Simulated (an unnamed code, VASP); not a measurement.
# One calculation of MgSc, two programs

The input INCAR:

```
SYSTEM = MgSc
PREC = Accurate
ENCUT = 520
EDIFF = 1E-6
ISMEAR = 0
SIGMA = 0.15
LREAL = .FALSE.
LASPH = .TRUE.
NELM = 100
ALGO = Normal
ISIF = 2
LWAVE = .FALSE.
LCHARG = .FALSE.
NBANDS = 14
```

KPOINTS

```
Automatic mesh
0
G
  14 14 14
  0 0 0
```

Contents of POSCAR:

```
MgSc
1.0
    3.5964512400      0.0000000000      0.0000000000
    0.0000000000      3.5964512400      0.0000000000
    0.0000000000      0.0000000000      3.5964512400
Mg Sc
1 1
Direct
    0.0000000000      0.0000000000      0.0000000000
    0.5200666654      0.5200666654      0.5200666654
```

Input for the unnamed code:

```yaml
crystal:
  lattice:
    - [3.59645124, 0.0, 0.0]
    - [0.0, 3.59645124, 0.0]
    - [0.0, 0.0, 3.59645124]
  atoms:
    - { symbol: Mg, position: [0.0, 0.0, 0.0] }
    - { symbol: Sc, position: [0.5200666654, 0.5200666654, 0.5200666654] }
basis:
  ecutwfc: 420
kpoints:
  mp_grid: { grid: [14, 14, 14] }
hamiltonian:
  xc: lda
scf:
  occupations: { method: gaussian, width: 0.15 }
output:
  forces: true
  stress: true
  eigenvalues: true
```

Change from the starting cell: all Sc atoms moved +0.125 Å, as atom 2 along Cartesian [1 1 1].

Alike in both runs: task single point; functional LDA; k mesh 14 × 14 × 14; occupations gaussian, width 0.15 eV; no spin polarisation.

```csv
,VASP,unnamed code
version,VASP 6.6.1,unnamed code
potentials or method,"VASP PAW LDA potentials, release 64 (Mg, Sc_sv), cutoff 520 eV","scalar-relativistic, plane waves, PAW"
valence electrons in the cell,13,21
```

|  | VASP | unnamed code | unnamed code less VASP |
| --- | --- | --- | --- |
| gap on the k mesh at the Fermi level (eV) | none | none | - |
| pressure (GPa) | -3.4 | -3.3 | +0.15 |
| traceless stress, the component that is largest in VASP (GPa) | 0.15 | 0.15 | +0.001 |
| rms of the force components (eV/Å) | 0.258 | 0.256 | -0.0017 |

LDA's correlation is that of Perdew and Zunger in VASP and of Perdew and Wang (1992) in the unnamed code. Atom by atom the forces differ by 0.002 eV/Å (rms over components). A gap of «none» marks a metal or a gap that the smearing closes. VASP's potentials hold 13 valence electrons a cell and the unnamed code's 21, so a difference there can come from the potentials and not from the codes.
